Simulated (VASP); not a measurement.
# Mg2ZnS3 in VASP: further runs, part 2 of 2

VASP 6.6.1. The steps go on from the part before.

## (3) Single point, PBE

The input, INCAR:

```
SYSTEM = Mg2ZnS3
PREC = Accurate ; ENCUT = 600
EDIFF = 1E-6 ; ISMEAR = 0
SIGMA = 0.15 ; LREAL = .FALSE.
LASPH = .TRUE. ; NELM = 120
ALGO = Normal ; ISIF = 2
LWAVE = .FALSE. ; LCHARG = .TRUE.
GGA = PE ; LELF = .TRUE.
LVHAR = .TRUE. ; NBANDS = 26
GGA_COMPAT = .FALSE.
```

The input, KPOINTS:

```
Automatic mesh
0
G
  3 3 3
  0 0 0
```

The input, POSCAR:

```
Mg2ZnS3
1.0
    6.3706466908      0.0000000033      0.0000000000
   -3.1853233483      5.5171418711      0.0000000000
    0.0000000000      0.0000000000      3.6261142711
Mg Zn S
2 1 3
Direct
    0.6666666667      0.3333333333      0.4998086138
    0.3333333333      0.6666666667      0.5001913862
    0.0000000000      0.0000000000      0.5000000000
    0.5000000000      0.0000000000      0.0000000000
    0.0000000000      0.5000000000      0.0000000000
    0.5000000000      0.5000000000      0.0000000000
```

Potentials or basis: VASP PAW PBE potentials, release 64 (Mg, Zn, S).

Run with:

```console
$ cat potpaw_PBE.64/Mg/POTCAR potpaw_PBE.64/Zn/POTCAR potpaw_PBE.64/S/POTCAR > POTCAR
$ mpirun -np 1 vasp_std > vasp.out
```

OUTCAR:

```text
SYSTEM = Mg2ZnS3
   PREC = Accurate
   ENCUT = 600
   EDIFF = 1E-6
   ISMEAR = 0
   LREAL = .FALSE.
   LASPH = .TRUE.
   NELM = 120
   ISIF = 2
   GGA = PE

 ion  position               nearest neighbor table
   1  0.667  0.333  0.500-   5 2.58   4 2.58   6 2.58   5 2.58   4 2.58   6 2.58
   2  0.333  0.667  0.500-   5 2.58   4 2.58   6 2.58   5 2.58   4 2.58   6 2.58
   3  0.000  0.000  0.500-
   4  0.500  0.000  0.000-   1 2.58   2 2.58   2 2.58   1 2.58
   5  0.000  0.500  0.000-   1 2.58   2 2.58   2 2.58   1 2.58
   6  0.500  0.500  0.000-   1 2.58   2 2.58   2 2.58   1 2.58

  LATTYP: Found a hexagonal cell.
 ALAT       =     6.3706466908
 C/A-ratio  =     0.5691909232

  Lattice vectors:

 A1 = (   6.3706466908,   0.0000000033,   0.0000000000)
 A2 = (  -3.1853233483,   5.5171418711,   0.0000000000)
 A3 = (   0.0000000000,   0.0000000000,   3.6261142711)

Analysis of symmetry for initial positions (statically):
=====================================================================
 Subroutine PRICEL returns:
 Original cell was already a primitive cell.

 Routine SETGRP: Setting up the symmetry group for a
 hexagonal supercell.

 Subroutine GETGRP returns: Found 12 space group operations
 (whereof 12 operations were pure point group operations)
 out of a pool of 24 trial point group operations.

The static configuration has the point symmetry D_3d.

Analysis of symmetry for dynamics (positions and initial velocities):
=====================================================================
 Subroutine PRICEL returns:
 Original cell was already a primitive cell.

 Routine SETGRP: Setting up the symmetry group for a
 hexagonal supercell.

 Subroutine GETGRP returns: Found 12 space group operations
 (whereof 12 operations were pure point group operations)
 out of a pool of 24 trial point group operations.

The dynamic configuration has the point symmetry D_3d.

 Subroutine INISYM returns: Found 12 space group operations
 (whereof 12 operations are pure point group operations),
[... 109 lines left out ...]
  Thomas-Fermi vector in A             =   2.189011
   LORBIT       =      0    0 simple, 1 ext, 2 COOP (PROOUT), +10 PAW based schemes
   GGA     = PE    functional components
   LHFCALC =     F    Hartree Fock is set to
   AEXX    =    0.0000 exact exchange contribution
   IVDW    =     0    specifies the selected vdW correction
   LEPSILON=     F    determine dielectric tensor
   LRPA    =     F    only Hartree local field effects (RPA)
 non-spin polarized calculation
 Gauss-broadening in eV      SIGMA  =   0.15
  energy-cutoff  :      600.00
  volume of cell :      127.45
 maximum number of plane-waves:      4317
 NGX is ok and might be reduce to    54
   NGX = 25   NGY = 25   NGZ = 15

 number of electron      33.9999991 magnetization

 Free energy of the ion-electron system (eV)
  ---------------------------------------------------
  ext. energy  EPLUGINS =         0.00000000
  ---------------------------------------------------
  free energy    TOTEN  =       -18.80078148 eV

  energy without entropy =      -18.74511295  energy(sigma->0) =      -18.77294722

 E-fermi :   2.5644     XC(G=0):  -9.1244

 val. band max:        2.5187119208   @ k =   0.0000   0.0000   0.0000
 cond. band min:       2.6051887168   @ k =   0.3333  -0.0000   0.0000
 fundamental gap:      0.0864767959
 Fermi energy:         2.5643877517

 k-point     1 :       0.0000    0.0000    0.0000
  band No.  band energies     occupation
      1     -10.7442      2.00000
      2      -9.1445      2.00000
      3      -9.1445      2.00000
      4      -3.4076      2.00000
      5      -2.9553      2.00000
      6      -2.9062      2.00000
[... 192 lines left out ...]
     25      10.1812      0.00000
     26      10.2710      0.00000

------------------------ aborting loop because EDIFF is reached ----------------------------------------

  FORCE on cell =-STRESS in cart. coord.  units (eV):
  Direction    XX          YY          ZZ          XY          YZ          ZX
  --------------------------------------------------------------------------------------
  -------------------------------------------------------------------------------------
  Total        0.0305177      0.0305177     -0.2038750     -0.0000000      0.0000000      0.0000000
  in kB        0.3836396      0.3836396     -2.5629216     -0.0000000      0.0000000      0.0000000
  external PRESSURE =      -0.5985474 kB  Pullay stress =       0.0000000 kB

 VOLUME and BASIS-vectors are now :
 -----------------------------------------------------------------------------
  energy-cutoff  :      600.00
  volume of cell :      127.45
      direct lattice vectors                 reciprocal lattice vectors
     6.370646691  0.000000003  0.000000000     0.156969935  0.090626635  0.000000000
    -3.185323348  5.517141871  0.000000000    -0.000000000  0.181253269  0.000000000
     0.000000000  0.000000000  3.626114271     0.000000000  0.000000000  0.275777299

 POSITION                                       TOTAL-FORCE (eV/Angst)
 -----------------------------------------------------------------------------------
      3.18532      1.83905      1.81236         0.000000     -0.000000      0.003470
     -0.00000      3.67809      1.81375        -0.000000      0.000000     -0.003470
      0.00000      0.00000      1.81306         0.000000      0.000000      0.000000
      3.18532      0.00000      0.00000         0.000000      0.000000      0.000000
     -1.59266      2.75857      0.00000         0.000000      0.000000      0.000000
      1.59266      2.75857      0.00000         0.000000      0.000000      0.000000
 -----------------------------------------------------------------------------------
    total drift:                                0.000000     -0.000000      0.000000

  FREE ENERGIE OF THE ION-ELECTRON SYSTEM (eV)
  ---------------------------------------------------
  free  energy   TOTEN  =       -18.8007814845 eV

  energy  without entropy=      -18.7451129458  energy(sigma->0) =      -18.77294722
```

OSZICAR:

```text
N       E                     dE             d eps       ncg     rms          rms(c)
DAV:   1     0.213232336396E+03    0.21323E+03   -0.15225E+04   364   0.134E+03
DAV:   2     0.742367839890E+01   -0.20581E+03   -0.19067E+03   380   0.283E+02
DAV:   3    -0.199967375432E+02   -0.27420E+02   -0.26445E+02   432   0.959E+01
DAV:   4    -0.208650785582E+02   -0.86834E+00   -0.86238E+00   448   0.177E+01
DAV:   5    -0.208799194544E+02   -0.14841E-01   -0.14834E-01   472   0.246E+00    0.919E+00
DAV:   6    -0.192410428531E+02    0.16389E+01   -0.25324E+01   498   0.374E+01    0.682E+00
DAV:   7    -0.189124882090E+02    0.32855E+00   -0.11685E+00   414   0.853E+00    0.458E+00
DAV:   8    -0.188540877762E+02    0.58400E-01   -0.40963E-01   448   0.436E+00    0.126E+00
DAV:   9    -0.188018600185E+02    0.52228E-01   -0.12383E-01   444   0.378E+00    0.349E-01
DAV:  10    -0.188008728317E+02    0.98719E-03   -0.10148E-02   440   0.633E-01    0.182E-01
DAV:  11    -0.188012108482E+02   -0.33802E-03   -0.18786E-03   470   0.349E-01    0.118E-01
DAV:  12    -0.188007737412E+02    0.43711E-03   -0.93887E-04   438   0.276E-01    0.147E-02
DAV:  13    -0.188007824473E+02   -0.87061E-05   -0.78878E-05   448   0.415E-02    0.753E-03
DAV:  14    -0.188007814845E+02    0.96280E-06   -0.19933E-06   400   0.777E-03
   1 F= -.18800781E+02 E0= -.18772947E+02  d E =-.556685E-01
```

Run time: 40 s. Hardware: 1 thread of Intel Xeon 8481C, shared host; peak memory 0.29 GiB.

What came out:

* Free energy: -18.8008 eV
* Pressure: -0.1 GPa
* Largest force: 0.003 eV/Å
* Band gap on the k mesh: zero (bands 17 and 18 overlap by 0.28 eV)

Forces in eV/Å, atoms in the order of the input:
```
Mg   0.000  0.000  0.003
Mg   0.000  0.000 -0.003
Zn   0.000  0.000  0.000
S    0.000  0.000  0.000
S    0.000  0.000  0.000
S    0.000  0.000  0.000
```

Stress tensor (GPa, compression positive):
```
 0.04  0.00  0.00
 0.00  0.04  0.00
 0.00  0.00 -0.26
```

Caveat: the k points lie up to 0.58 Å⁻¹ apart; semilocal functionals underestimate gaps, and a narrow one can read as zero.

## (4) Single point, PBE

This run uses another cell than the first one, of 19.68 Å³/atom.

The input, INCAR:

```
SYSTEM = Mg2ZnS3
PREC = Accurate ; ENCUT = 600
EDIFF = 1E-6 ; ISMEAR = 0
SIGMA = 0.15 ; LREAL = .False.
LASPH = .True. ; NELM = 120
ALGO = Normal ; ISIF = 2
LWAVE = .False. ; LCHARG = .True.
GGA = PE ; LELF = .True.
LVHAR = .True. ; NBANDS = 26
GGA_COMPAT = .False.
```

The input, KPOINTS:

```
Automatic mesh
0
Gamma
  3 3 2
  0 0 0
```

The input, POSCAR:

```
Mg2ZnS3
1.0
    5.3093087207      0.0000000000      0.0000000000
   -2.6546543603      4.5979962286      0.0000000000
    0.0000000000      0.0000000000      4.8374460900
Mg Zn S
2 1 3
Direct
    0.3333333333      0.6666666667      0.0000000000
    0.6666666667      0.3333333333      0.0000000000
    0.0000000000      0.0000000000      0.0000000000
    0.3333333333      0.6666666667      0.5000000000
    0.6666666667      0.3333333333      0.5000000000
    0.0000000000      0.0000000000      0.5000000000
```

Potentials or basis: VASP PAW PBE potentials, release 64 (Mg, Zn, S).

Run with:

```console
$ cat potpaw_PBE.64/Mg/POTCAR potpaw_PBE.64/Zn/POTCAR potpaw_PBE.64/S/POTCAR > POTCAR
$ mpirun -np 1 vasp_std > vasp.out
```

OUTCAR:

```text
SYSTEM = Mg2ZnS3
   PREC = Accurate
   ENCUT = 600
   EDIFF = 1E-6
   ISMEAR = 0
   LREAL = .False.
   LASPH = .True.
   NELM = 120
   ISIF = 2
   GGA = PE

 ion  position               nearest neighbor table
   1  0.333  0.667  0.000-   4 2.42   4 2.42   2 3.07   3 3.07   2 3.07   3 3.07   3 3.07   2 3.07

   2  0.667  0.333  0.000-   5 2.42   5 2.42   1 3.07   3 3.07   1 3.07   3 3.07   3 3.07   1 3.07

   3  0.000  0.000  0.000-   6 2.42   6 2.42   1 3.07   2 3.07   1 3.07   2 3.07   2 3.07   1 3.07

   4  0.333  0.667  0.500-   1 2.42   1 2.42
   5  0.667  0.333  0.500-   2 2.42   2 2.42
   6  0.000  0.000  0.500-   3 2.42   3 2.42

  LATTYP: Found a hexagonal cell.
 ALAT       =     5.3093087207
 C/A-ratio  =     0.9111254109

  Lattice vectors:

 A1 = (   5.3093087207,   0.0000000000,   0.0000000000)
 A2 = (  -2.6546543603,   4.5979962286,   0.0000000000)
 A3 = (   0.0000000000,   0.0000000000,   4.8374460900)

Analysis of symmetry for initial positions (statically):
=====================================================================
 Subroutine PRICEL returns:
 Original cell was already a primitive cell.

[... 162 lines left out ...]
 cond. band min:       3.8635878467   @ k =   0.3333   0.3333   0.0000
 fundamental gap:      0.4643705944
 Fermi energy:         3.8412853058

 k-point     1 :       0.0000    0.0000    0.0000
  band No.  band energies     occupation
      1     -10.3087      2.00000
      2      -8.1031      2.00000
      3      -7.8832      2.00000
      4      -3.4657      2.00000
      5      -3.4657      2.00000
      6      -3.4137      2.00000
[... 163 lines left out ...]
     25      10.2534      0.00000
     26      10.2534      0.00000

------------------------ aborting loop because EDIFF is reached ----------------------------------------

  FORCE on cell =-STRESS in cart. coord.  units (eV):
  Direction    XX          YY          ZZ          XY          YZ          ZX
  --------------------------------------------------------------------------------------
  -------------------------------------------------------------------------------------
  Total       -0.0379932     -0.0379932     -0.3796788     -0.0000000     -0.0000000      0.0000000
  in kB       -0.5154582     -0.5154582     -5.1511501     -0.0000000     -0.0000000      0.0000000
  external PRESSURE =      -2.0606888 kB  Pullay stress =       0.0000000 kB

 VOLUME and BASIS-vectors are now :
 -----------------------------------------------------------------------------
  energy-cutoff  :      600.00
  volume of cell :      118.09
      direct lattice vectors                 reciprocal lattice vectors
     5.309308721  0.000000000  0.000000000     0.188348437  0.108743021  0.000000000
    -2.654654360  4.597996229  0.000000000     0.000000000  0.217486042  0.000000000
     0.000000000  0.000000000  4.837446090     0.000000000  0.000000000  0.206720650

 POSITION                                       TOTAL-FORCE (eV/Angst)
 -----------------------------------------------------------------------------------
     -0.00000      3.06533      0.00000        -0.000000      0.000000     -0.000000
      2.65465      1.53267      0.00000        -0.000000     -0.000000      0.000000
      0.00000      0.00000      0.00000        -0.000000      0.000000     -0.000000
     -0.00000      3.06533      2.41872        -0.000000      0.000000     -0.000000
      2.65465      1.53267      2.41872         0.000000      0.000000     -0.000000
      0.00000      0.00000      2.41872        -0.000000      0.000000     -0.000000
 -----------------------------------------------------------------------------------
    total drift:                               -0.000000     -0.000000     -0.000000

  FREE ENERGIE OF THE ION-ELECTRON SYSTEM (eV)
  ---------------------------------------------------
  free  energy   TOTEN  =       -15.6644878818 eV

  energy  without entropy=      -15.6228045597  energy(sigma->0) =      -15.64364622
```

Wall time 24 s (1 thread of Intel Xeon 8481C, shared host); peak memory 0.25 GiB.

Results:

* Free energy: -15.6645 eV
* Pressure: -0.2 GPa
* Band gap on the k mesh: zero (bands 17 and 18 overlap by 1.72 eV)

Levels at points of the mesh, in eV from the Fermi level:
```
           k point  band 12  band 13  band 14  band 15  band 16  band 17  band 18  band 19  band 20  band 21
(0.00, 0.00, 0.00)    -3.88    -3.79    -3.79    -2.96    -2.74     1.21     1.21     2.49     2.49     2.59
(0.00, 0.00, 0.50)    -3.53    -3.44    -3.44    -3.34     0.79     0.79     0.83     1.26     1.26     1.51
```

Caveat: the k points lie up to 0.65 Å⁻¹ apart, too coarse for converged energies and pressures of a metal.

## (5) The runs side by side

| cell | k mesh | gap on the mesh (eV) | pressure (GPa) |
| --- | --- | --- | --- |
| a = 6.406, b = 6.406, c = 3.588 Å, angles 90.0, 90.0, 120.0°, 6 atoms, atomic positions A | 3 × 3 × 4 | none | -0.2 |
| a = 6.371, b = 6.371, c = 3.626 Å, angles 90.0, 90.0, 120.0°, 6 atoms, atomic positions B | 3 × 3 × 3 | none | -0.1 |
| a = 5.309, b = 5.309, c = 4.837 Å, angles 90.0, 90.0, 120.0°, 6 atoms, atomic positions C | 3 × 3 × 2 | none | -0.2 |

Alike in all rows: task single point; level PBE; potentials or basis VASP PAW PBE potentials, release 64 (Mg, Zn, S); no spin polarisation; cutoff (eV) 600; smearing gaussian 0.15 eV.

Caveats: all runs use coarse meshes; semilocal functionals underestimate gaps, and a narrow one can read as zero (at least some runs).

Absolute energies hang on the potentials; compare differences alone.

The gap in the log of VASP goes by the Fermi energy; the results here count the filled bands.